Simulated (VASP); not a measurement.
A run of VASP 6.6.1:

The input INCAR:

```
SYSTEM = CaMg2InSb
PREC = Accurate
ENCUT = 520
EDIFF = 1E-6
ISMEAR = -1
SIGMA = 0.1
LREAL = .False.
LASPH = .True.
NELM = 120
ALGO = Normal
ISIF = 2
LWAVE = .False.
LCHARG = .True.
GGA = PE
LELF = .True.
LVHAR = .True.
NBANDS = 24
GGA_COMPAT = .False.
```

KPOINTS

```
Automatic mesh
0
Gamma
  5 5 3
  0.5 0.5 0.5
```

The input POSCAR:

```
CaMg2InSb
1.0
    4.6163610000     -0.0292990000      0.0230630000
   -2.3335540000      3.8951440000     -0.0339240000
    0.0375150000     -0.0420580000      7.3283160000
Ca Mg Sb In
1 2 1 1
Direct
    0.9906510000      0.9964610000      0.0058790000
    0.3436220000      0.6972860000      0.6338950000
    0.6564290000      0.3298380000      0.3795680000
    0.3123020000      0.6395210000      0.2403170000
    0.6657980000      0.3366970000      0.7539120000
```

Potentials or basis: VASP PAW PBE potentials, release 64 (Ca_sv, Mg, Sb, In_d).

The run is started by

```sh
$ cat potpaw_PBE.64/Ca_sv/POTCAR potpaw_PBE.64/Mg/POTCAR potpaw_PBE.64/Sb/POTCAR potpaw_PBE.64/In_d/POTCAR > POTCAR
$ mpirun -np 1 vasp_std > vasp.out
```

Hardware: 1 thread of Intel(R) Xeon(R) Platinum 8488C (Sapphire Rapids), with other jobs on the host.

Question: How long does it take, and how much memory?

Answer: Wall time 72 s on 1 thread of Intel(R) Xeon(R) Platinum 8488C (Sapphire Rapids), on a shared host, peak memory 0.35 GiB. Counts: scf iterations 13, k points 38.
